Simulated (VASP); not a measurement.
Crystal: CoPdO2.

```
CELL_PARAMETERS angstrom
1.43169 0.82659 5.95777
-1.43169 0.82659 5.95777
0.00000 -1.65317 5.95777
ATOMIC_POSITIONS crystal
Pd 0.00000 0.00000 0.00000
Co 0.50000 0.50000 0.50000
O 0.11248 0.11248 0.11248
O 0.88752 0.88752 0.88752
```

Base run:

| Property | Result |
| --- | --- |
| Program | VASP 6.6.1 |
| Functional | PBE |
| Potentials or basis | VASP PAW PBE potentials, release 64 (Pd, Co, O) |
| Cutoff | 520 eV |
| k mesh | 11 × 11 × 11 |
| Occupations | fermi-dirac, width 0.05 eV |
| Spin | no spin polarisation |

Its results: pressure -1.1 GPa; largest force 0.095 eV/Å.

Question: The run is repeated on the same cell with these changes: functional from PBE to PBEsol. What comes out?

Answer: Pressure -10.8 GPa; largest force 0.194 eV/Å.

PBEsol binds more tightly than PBE, so the same cell stands under less pressure.

Caveats: an odd number of electrons without spin polarisation forces a metal; a magnetic or distorted state may lie lower; the run has no spin polarisation; the PAW data sets were made with another functional, which shifts forces and pressure a little (some runs).

Wall times with 4 atoms in the input: PBE single point, 14 min on one MPI rank of AMD EPYC 7R13 (Zen 3); PBEsol single point, 21 min on one MPI rank of AMD EPYC 7R13. Launch command: `mpirun -np 1 vasp_std > vasp.out`. Each time covers all that its run computed. The hosts were shared with other jobs.
